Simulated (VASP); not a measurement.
The system is BaTiO3.

```
Ba Ti O
1.0
     3.98333    0.00000    0.00000
     0.00000    2.86260    2.87534
     0.00000   -2.86260    2.87534
Ba Ti O
1 1 3
Direct
  0.00000 0.00341 0.00341
  0.50000 0.51850 0.51850
  0.50000 0.97843 0.49135
  0.50000 0.49135 0.97843
  0.00000 0.48820 0.48820
```

| Property | Result |
| --- | --- |
| Program | VASP 6.6.1 |
| Task | relaxation of cell and atoms |
| Functional | PBEsol |
| Potentials or basis | VASP PAW PBE potentials, release 64 (Ba_sv, Ti_sv, O) |
| Cutoff | 600 eV |
| k mesh | 6 × 6 × 6 |
| Occupations | gaussian, width 0.02 eV |
| Spin | no spin polarisation |

At the start: pressure -3.1 GPa; volume 13.11 Å³/atom.

How do energy, volume and symmetry change on relaxing?

Over 10 steps the energy falls by 2.6 meV/atom and the volume is 12.83 Å³/atom (-2.1 %); space group Amm2 (No. 38, to 0.1 Å) before and after.

Step by step:
```tsv
step	energy change (eV)	largest force (eV/Å)	pressure (GPa)	volume (Å³)
1	0.0000	0.1323	-3.09	65.57
2	0.0028	0.3352	3.54	63.20
3	-0.0116	0.1131	-0.07	64.43
4	-0.0126	0.0392	-0.04	64.31
5	-0.0127	0.0137	-0.01	64.26
6	-0.0129	0.0146	-0.01	64.23
7	-0.0129	0.0195	-0.01	64.20
8	-0.0130	0.0135	0.00	64.19
9	-0.0130	0.0090	0.01	64.16
10	-0.0130	0.0036	-0.02	64.17
```

Final structure:
```yaml
crystal:
  lattice:
    - [3.96015, 0.00000, 0.00000]
    - [0.00000, 2.84079, 2.85185]
    - [0.00000, -2.84079, 2.85185]
  atoms:
    - { symbol: Ba, position: [0.00000, 0.00342, 0.00342] }
    - { symbol: Ti, position: [0.50000, 0.51731, 0.51731] }
    - { symbol: O, position: [0.50000, 0.98041, 0.49071] }
    - { symbol: O, position: [0.50000, 0.49071, 0.98041] }
    - { symbol: O, position: [0.00000, 0.48805, 0.48805] }
```

Caveat: the PAW data sets were made with another functional, which shifts forces and pressure a little.

The PBEsol cell relaxation behind this (5 atoms in its input) needed 12 min on one MPI rank of virtual AMD Turin. Launch command: `mpirun -np 1 vasp_std > vasp.out`. The host was shared with other jobs, which can slow a run.
